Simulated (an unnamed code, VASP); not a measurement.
**MnO2 in VASP and in the unnamed code**

INCAR

```
SYSTEM = MnO2
PREC = Accurate ; ENCUT = 520
EDIFF = 1E-7 ; ISMEAR = -1
SIGMA = 0.03 ; LREAL = .False.
LASPH = .True. ; NELM = 150
ALGO = Normal ; ISIF = 2
LWAVE = .False. ; LCHARG = .True.
ISPIN = 2 ; MAGMOM = 4 0 0
LORBIT = 11 ; LMAXMIX = 4
GGA = CA ; LELF = .True.
LVHAR = .True. ; NBANDS = 24
```

The input KPOINTS:

```
regular mesh
0
Gamma
  11 11 6
  0 0 0
```

POSCAR

```
MnO2
1.0
    2.8565781804      0.0000000000      0.0000000000
   -1.4282890902      2.4738692722      0.0000000000
    0.0000000000      0.0000000000      4.6013740589
Mn O
1 2
Direct
    0.0000000000      0.0000000000      0.5000000000
    0.6666666667      0.3333333333      0.2937074300
    0.3333333333      0.6666666667      0.7062925700
```

Input for the unnamed code:

```yaml
crystal:
  lattice:
    - [2.8565781804, 0.0, 0.0]
    - [-1.4282890902, 2.4738692722, 0.0]
    - [0.0, 0.0, 4.6013740589]
  atoms:
    - { symbol: Mn, position: [0.0, 0.0, 0.5], spin: 4.0 }
    - { symbol: O, position: [0.6666666667, 0.3333333333, 0.29370743] }
    - { symbol: O, position: [0.3333333333, 0.6666666667, 0.70629257] }
magnetization:
  spin_polarized: true
kpoints:
  mp_grid: { grid: [11, 11, 6] }
scf:
  occupations: { method: fermi_dirac, width: 0.03 }
  lower_state_search: "off"
hamiltonian:
  xc: lda
  pseudopotentials: { kind: paw }
output:
  forces: true
  stress: true
  eigenvalues: true
  populations: true
```

Alike in both runs: task single point; functional LDA; k mesh 11 × 11 × 6; occupations fermi-dirac, width 0.03 eV; collinear spin.

```csv
,VASP,unnamed code
version,VASP 6.6.1,unnamed code
potentials or method,"VASP PAW LDA potentials, release 64 (Mn_pv, O)","PAW with the unnamed code's default frozen-core files, scalar-relativistic"
plane-wave cutoff (eV),520,420
valence electrons in the cell,25,27
```

The unnamed code gave:

- pressure (GPa): -8.9
- traceless stress, the component that is largest in VASP (GPa): 2.55
- rms of the force components (eV/Å): 0.260
- net moment per atom (μB): 1.00
- size of the moment on the site where the two differ most (μB): 2.47

Problem. Estimate VASP's values.

Solution. Pressure (GPa): -7.8; traceless stress, the component that is largest in VASP (GPa): 2.17; rms of the force components (eV/Å): 0.215; net moment per atom (μB): 1.00; size of the moment on the site where the two differ most (μB): 2.78.

LDA's correlation is that of Perdew and Zunger in VASP and of Perdew and Wang (1992) in the unnamed code. Site moments also hang on the region over which each program counts them. Atom by atom the forces differ by 0.046 eV/Å (rms over components). VASP's potentials hold 25 valence electrons a cell and the unnamed code's 27, so a difference there can come from the potentials and not from the codes.

Time and hardware:

|  | VASP | unnamed code |
| --- | --- | --- |
| wall time | not given | 2.5 s |
| run on | 1 core | 2 threads |
| processor | AMD EPYC 9R45 (Zen 5) | Intel Xeon 6975P-C (Granite Rapids) |
| launch command | `mpirun -np 1 vasp_std > vasp.out` | `dft run input.yaml --threads 2 --pin off --max-ram 6144MiB --backend cpu --events-out ev --progress --plain --runs-dir out` |

Each time is that of a single run on a host shared with other jobs, which can slow it. A time includes anything else that the run computed. The unnamed code was a development build.
